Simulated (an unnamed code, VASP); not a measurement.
MoSeS: VASP beside the unnamed code

```
S Mo Se
1.0
     3.22896    0.00000    0.00000
    -1.61448    2.79636    0.00000
     0.00000    0.00000   26.00000
S Mo Se
1 1 1
Direct
  0.66667 0.33333 0.29877
  0.33333 0.66667 0.35697
  0.66667 0.33333 0.42165
```

Alike in both runs: task single point; functional PBEsol; dispersion D4; k mesh 12 × 12 × 1; occupations gaussian, width 0.04 eV; no spin polarisation.

|  | VASP | unnamed code |
| --- | --- | --- |
| version | VASP 6.6.1 | unnamed code |
| potentials or method | VASP PAW PBE potentials, release 64 (S, Mo_sv, Se), cutoff 400 eV | scalar-relativistic, plane waves, PAW |
| valence electrons in the cell | 26 | 36 |

```tsv
	VASP	unnamed code	unnamed code less VASP
gap on the k mesh at the Fermi level (eV)	1.57	1.56	-0.008
least direct gap on the mesh (eV)	1.61	1.60	-0.002
rms of the force components (eV/Å)	0.047	0.025	-0.0212
```

VASP's potentials were made for PBE, not for PBEsol, and the unnamed code warns of the same on its side. Atom by atom the forces differ by 0.021 eV/Å (rms over components). VASP's potentials hold 26 valence electrons a cell and the unnamed code's 36, so a difference there can come from the potentials and not from the codes.

How long it took:

- unnamed code: 4.2 s of wall time on 2 threads of an Intel Xeon Platinum 8559C (Emerald Rapids), started by `dft run input.yaml --threads 2 --pin off --max-ram 5120MiB --backend cpu --events-out ev --progress --plain --runs-dir out`.

Each run was timed once on a shared host, so it is rough. A time includes anything else that the run computed. The unnamed code was a development build. These times show the scale of the cost.
